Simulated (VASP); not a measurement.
Crystal: V.

```
CELL_PARAMETERS angstrom
3.02400 0.00000 0.00000
0.00000 3.02400 0.00000
0.00000 0.00000 3.02400
ATOMIC_POSITIONS crystal
V 0.00000 0.00000 0.00000
V 0.50000 0.50000 0.50000
```

Base run:

- Program: VASP 6.6.1
- Functional: PBE
- Potentials or basis: VASP PAW PBE potentials, release 64 (V_sv)
- Cutoff: 500 eV
- k mesh: 10 × 10 × 10
- Occupations: fermi-dirac, width 0.1 eV
- Spin: collinear spin
- Starting moments: [0.0, 2.0] μB
- Hubbard terms: V d U = 4.3 eV

Its results: pressure 23.2 GPa; net moment 1.68 μB per cell; site moments V -1.06, +2.42 μB.

Task: After a change of settings the same cell gave: pressure 30.8 GPa; net moment 0.00 μB per cell; site moments V +2.29, -2.29 μB. Which change was it?
A. spin from collinear spin to collinear spin, antiferromagnetic start; moments at the start from [0.0, 2.0] to [2.0, -2.0]
B. spin from collinear spin to collinear spin, ferromagnetic start; moments at the start from [0.0, 2.0] to [1.78, 1.78]
C. spin from collinear spin to collinear spin, ferromagnetic start; moments at the start from [0.0, 2.0] to [0.8, 0.8]
D. spin from collinear spin to collinear spin, ferromagnetic start; moments at the start from [0.0, 2.0] to [2.0, 2.0]

Result: A.

Caveats: the cell stands under pressure; the U is typed as a test and isn't derived for this compound; the antiferromagnetic order is the one typed at the start, and another may lie lower (at least some runs).

Run times: 7 timed runs behind this (PBE+U single point; inputs of 2 atoms) took 33 s to 2.4 min of wall time each (median 1.8 min), on one MPI rank of Intel Xeon 8259CL. Launch command: `mpirun -np 1 vasp_std > vasp.out`. The hosts were shared with other jobs.
